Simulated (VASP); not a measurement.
Input of a VASP 6.6.1 run:

Contents of INCAR:

```
  ALGO = Normal
  EDIFF = 1E-6
  ENCUT = 520
  GGA = PE
  GGA_COMPAT = F
  ISIF = 2
  ISMEAR = 0
  IVDW = 13
  LASPH = T
  LCHARG = F
  LREAL = Auto
  LWAVE = F
  NBANDS = 192
  NELM = 120
  NELMDL = -8
  PREC = Accurate
  SIGMA = 0.03
```

Contents of KPOINTS:

```
k-points
0
Gamma
  1 1 1
```

Contents of POSCAR:

```
Al36CN36O
1.0
    9.3360000000      0.0000000000      0.0000000000
    0.0000000000      9.9640000000      0.0000000000
    0.0000000000      0.0000000000     21.7884991320
Al N C O
36 36 1 1
Direct
    0.1666666700      0.0000000000      0.1147394300
    0.0000000000      0.2500000000      0.1559702200
    0.0000440500      0.0051443200      0.2392503800
    0.1678455900      0.2563773700      0.2788050300
    0.1639111400      0.0034780100      0.3638672500
    0.0002804400      0.2682156900      0.3909331100
    0.1666666700      0.5000000000      0.1147394300
    0.0000000000      0.7500000000      0.1559702200
    0.0001361200      0.5045394400      0.2394659300
    0.1669223500      0.7545389200      0.2782140300
    0.1691498300      0.4998444400      0.3661295600
    0.0001921800      0.7665057900      0.3915424700
    0.5000000000      0.0000000000      0.1147394300
    0.3333333300      0.2500000000      0.1559702200
    0.3333347500      0.0052720400      0.2390180300
    0.4988219400      0.2563741200      0.2788051600
    0.5027598400      0.0034759500      0.3638694000
    0.3333331400      0.2588429700      0.3989463300
    0.5000000000      0.5000000000      0.1147394300
    0.3333333300      0.7500000000      0.1559702200
    0.3333341600      0.5046206300      0.2393531200
    0.4997446500      0.7545420800      0.2782141000
    0.4975131900      0.4998452800      0.3661277500
    0.3333326000      0.7693114000      0.3923710500
    0.8333333300      0.0000000000      0.1147394300
    0.6666666700      0.2500000000      0.1559702200
    0.6666213000      0.0051452800      0.2392502800
    0.8333307000      0.2552671500      0.2780226200
    0.8333303300      0.0017901300      0.3657879000
    0.6663843900      0.2682280900      0.3909337300
    0.8333333300      0.5000000000      0.1147394300
    0.6666666700      0.7500000000      0.1559702200
    0.6665302500      0.5045383700      0.2394663100
    0.8333336000      0.7558466100      0.2781340200
    0.8333365400      0.5018021100      0.3653544000
    0.6664769500      0.7664915500      0.3915427300
    0.1666666700      0.1885000000      0.1147394300
    0.0000000000      0.4385000000      0.1559702200
    0.0006617000      0.1949895100      0.2402307800
    0.1668813100      0.4463260300      0.2789929800
    0.1660962400      0.1928843400      0.3623069200
    0.0001855000      0.4446627500      0.4008716300
    0.1666666700      0.6885000000      0.1147394300
    0.0000000000      0.9385000000      0.1559702200
   -0.0000114600      0.6947157700      0.2403007500
    0.1671483200      0.9446842100      0.2787610300
    0.1684171300      0.6930679700      0.3635779700
    0.0004593400      0.9430401600      0.4011211600
    0.5000000000      0.1885000000      0.1147394300
    0.3333333300      0.4385000000      0.1559702200
    0.3333343600      0.1947422800      0.2399871200
    0.4997863400      0.4463222800      0.2789929700
    0.5005744600      0.1928838400      0.3623103500
    0.3333338400      0.4391283400      0.4018629700
    0.5000000000      0.6885000000      0.1147394300
    0.3333333300      0.9385000000      0.1559702200
    0.3333338600      0.6945816600      0.2400956000
    0.4995192600      0.9446875200      0.2787613700
    0.4982462100      0.6930664500      0.3635766600
    0.3333333000      0.9487542500      0.4018202400
    0.8333333300      0.1885000000      0.1147394300
    0.6666666700      0.4385000000      0.1559702200
    0.6660025100      0.1949896200      0.2402304700
    0.8333327900      0.4453086200      0.2787997000
    0.8333274600      0.1925216000      0.3629678000
    0.6664791300      0.4446756600      0.4008716800
    0.8333333300      0.6885000000      0.1147394300
    0.6666666700      0.9385000000      0.1559702200
    0.6666780400      0.6947156000      0.2403013700
    0.8333329800      0.9458225400      0.2789681200
    0.8333372500      0.6926293700      0.3628071700
    0.6662092000      0.9430270600      0.4011202500
    0.3333447700      0.1183537300      0.4735096100
    0.3333418400      0.0767286200      0.5225705400
```

Potentials or basis: VASP PAW PBE potentials, release 64 (Al, N, C, O).

Launch:

```bash
$ cat potpaw_PBE.64/Al/POTCAR potpaw_PBE.64/N/POTCAR potpaw_PBE.64/C/POTCAR potpaw_PBE.64/O/POTCAR > POTCAR
$ mpirun -np 1 vasp_gam > vasp.out
```

Question: Estimate the band gap on the k mesh.

Answer: 1.53 eV.

Question: Predict the largest force.

Answer: 2.608 eV/Å.

Question: Predict the dispersion energy per atom.

Answer: -0.237 eV.

Forces in eV/Å, atoms in the order of the input:
```
Al   0.003  1.544  2.088
Al   0.026 -1.201 -1.528
Al   0.000  0.002  0.008
Al   0.000 -0.001 -0.007
Al   0.002  0.017 -0.003
Al  -0.001 -0.016 -0.025
Al   0.004  1.513  2.122
Al   0.006 -1.221 -1.553
Al   0.000  0.003  0.006
Al   0.003  0.002 -0.011
Al   0.005  0.017 -0.004
Al   0.001 -0.018 -0.025
Al   0.001  1.545  2.082
Al  -0.004 -1.204 -1.554
Al  -0.002  0.004  0.012
Al   0.003 -0.001 -0.007
Al  -0.001  0.019 -0.005
Al  -0.002 -0.020 -0.017
Al  -0.001  1.513  2.116
Al  -0.004 -1.218 -1.580
Al  -0.004  0.007  0.009
Al  -0.001  0.002 -0.009
Al   0.006  0.018 -0.004
Al  -0.002 -0.006 -0.021
Al  -0.005  1.537  2.099
Al  -0.023 -1.202 -1.531
Al   0.003  0.004  0.010
Al  -0.001  0.001 -0.010
Al  -0.002  0.023 -0.006
Al   0.003 -0.017 -0.028
Al  -0.005  1.512  2.125
Al  -0.003 -1.222 -1.555
Al   0.002  0.006  0.008
Al  -0.002  0.002 -0.009
Al  -0.001  0.021 -0.009
Al   0.001 -0.013 -0.026
N   -0.005 -0.546  0.609
N    0.002  0.223 -1.085
N    0.000 -0.003 -0.001
N   -0.001 -0.006 -0.005
N    0.001 -0.009 -0.011
N    0.001  0.007 -0.048
N   -0.004 -0.508  0.636
N    0.003  0.204 -1.057
N   -0.001 -0.005  0.000
N    0.000 -0.003 -0.001
N   -0.002 -0.007 -0.015
N    0.002  0.007 -0.049
N    0.004 -0.546  0.609
N   -0.001  0.218 -1.107
N    0.000 -0.003  0.000
N    0.000 -0.006 -0.005
N   -0.002 -0.009 -0.011
N   -0.001  0.000 -0.048
N    0.003 -0.508  0.636
N   -0.001  0.195 -1.095
N    0.000 -0.005 -0.001
N   -0.001 -0.004 -0.001
N    0.001 -0.007 -0.015
N   -0.001 -0.009 -0.054
N    0.000 -0.542  0.626
N   -0.002  0.223 -1.085
N    0.000 -0.004 -0.001
N   -0.001 -0.004 -0.004
N    0.000 -0.007 -0.014
N    0.000  0.006 -0.049
N    0.000 -0.502  0.642
N   -0.004  0.204 -1.057
N    0.000 -0.005  0.000
N   -0.001 -0.005 -0.005
N    0.000 -0.006 -0.015
N   -0.003  0.007 -0.049
C    0.007  0.331 -0.836
O    0.001 -0.317  0.809
```

Caveat: the k points lie up to 0.67 Å⁻¹ apart.

Timing: the PBE+D4 single point behind this (74 atoms in its input) took 36 min on one MPI rank of Intel Xeon 8259CL. The host was shared, so the time is rough.
